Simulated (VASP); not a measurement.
Write the native input for VASP 6.6.1 that does the following.

| Item | Value |
| --- | --- |
| Task | single point |
| Functional | PBE |
| Dispersion | D4 |
| Potentials or basis | VASP PAW PBE potentials, release 64 (Se, Zr_sv) |
| Cutoff | 400 eV |
| k mesh | 12 × 12 × 1 |
| Occupations | gaussian, width 0.04 eV |
| Spin | no spin polarisation |
| Dipole correction | yes |
| Further INCAR settings | ALGO = Normal; EDIFF = 1e-06; NBANDS = 19; NELMDL = -8 |

The structure of ZrSe2 lies in POSCAR:

```
ZrSe2
1.0
    3.7110028940      0.0000000000      0.0000000000
   -1.8555014470      3.2138227797      0.0000000000
    0.0000000000      0.0000000000     24.2600000000
Se Zr
2 1
Direct
    0.3333333333      0.6666666667      0.5541872547
    0.6666666667      0.3333333333      0.6870703175
    0.0000000000      0.0000000000      0.6205650368
```

These files were run (other wordings do the same):

INCAR

```
PREC = Accurate
ENCUT = 400
EDIFF = 1E-6
ISMEAR = 0
SIGMA = 0.04
LREAL = False
LASPH = True
NELM = 120
ALGO = Normal
ISIF = 2
LWAVE = False
LCHARG = False
LDIPOL = True
IDIPOL = 3
DIPOL = 0.5 0.5 0.621
GGA = PE
IVDW = 13
NBANDS = 19
GGA_COMPAT = False
NELMDL = -8
```

KPOINTS

```
Automatic mesh
0
Gamma
  12 12 1
```

Potentials or basis: VASP PAW PBE potentials, release 64 (Se, Zr_sv).

Run with:

```sh
$ cat potpaw_PBE.64/Se/POTCAR potpaw_PBE.64/Zr_sv/POTCAR > POTCAR
$ mpirun -np 1 vasp_std > vasp.out
```

It gave:

| Quantity | Value |
| --- | --- |
| Largest force | 0.031 eV/Å |
| Band gap on the k mesh | 0.23 eV (least direct gap 1.07 eV) |
| Dispersion energy per atom | -0.230 eV |

Caveat: semilocal functionals underestimate gaps, and a narrow one can read as zero.

Run time: 110 s on 1 thread of Intel Xeon 8481C, on a shared host, peak memory 0.32 GiB.
